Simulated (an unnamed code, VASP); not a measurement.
**YbGe2 in VASP and in the unnamed code**

Contents of INCAR:

```
PREC = Accurate
ENCUT = 520
EDIFF = 1E-6
ISMEAR = 0
SIGMA = 0.05
LREAL = F
LASPH = T
NELM = 100
ALGO = Normal
ISIF = 2
LWAVE = F
LCHARG = T
GGA = PS
LELF = T
LVHAR = T
NBANDS = 33
```

Contents of KPOINTS:

```
regular mesh
0
Gamma
  10 10 8
```

POSCAR

```
YbGe2
1.0
    4.2996581592      0.0000000000      0.0429965816
   -2.1498290796      3.7236131934     -0.0214982908
    0.0389352236      0.0000000000      3.8935223627
Yb Ge
1 2
Direct
    0.0000000000      0.0000000000      0.0000000000
    0.3333333333      0.6666666667      0.5000000000
    0.6666666667      0.3333333333      0.5000000000
```

Input for the unnamed code:

```yaml
crystal:
  lattice:
    - [4.2996581592, 0.0, 0.0429965816]
    - [-2.1498290796, 3.7236131934, -0.0214982908]
    - [0.0389352236, 0.0, 3.8935223627]
  atoms:
    - { symbol: Yb, position: [0.0, 0.0, 0.0] }
    - { symbol: Ge, position: [0.3333333333, 0.6666666667, 0.5] }
    - { symbol: Ge, position: [0.6666666667, 0.3333333333, 0.5] }
basis:
  ecutwfc: 420
  ecutrho_ratio: 4
kpoints:
  mp_grid: { grid: [10, 10, 8] }
hamiltonian:
  xc: pbesol
scf:
  occupations: { method: gaussian, width: 0.05 }
output:
  forces: true
  stress: true
  eigenvalues: true
```

Change from the starting cell: strain e5 = +0.02, atoms carried along.

Alike in both runs: task single point; functional PBEsol; k mesh 10 × 10 × 8; occupations gaussian, width 0.05 eV; no spin polarisation.

|  | VASP | unnamed code |
| --- | --- | --- |
| version | VASP 6.6.1 | unnamed code |
| potentials or method | VASP PAW PBE potentials, release 64 (Yb, Ge_d), cutoff 520 eV | scalar-relativistic, plane waves, PAW |
| valence electrons in the cell | 52 | 52 |

```csv
,VASP,unnamed code,unnamed code less VASP
gap on the k mesh at the Fermi level (eV),none,none,-
pressure (GPa),0.3,0.0,-0.28
"traceless stress, the component that is largest in VASP (GPa)",-0.57,-0.57,-0.002
```

VASP's potentials were made for PBE, not for PBEsol. A gap of «none» marks a metal or a gap that the smearing closes.

Neither program's run includes spin-orbit coupling.
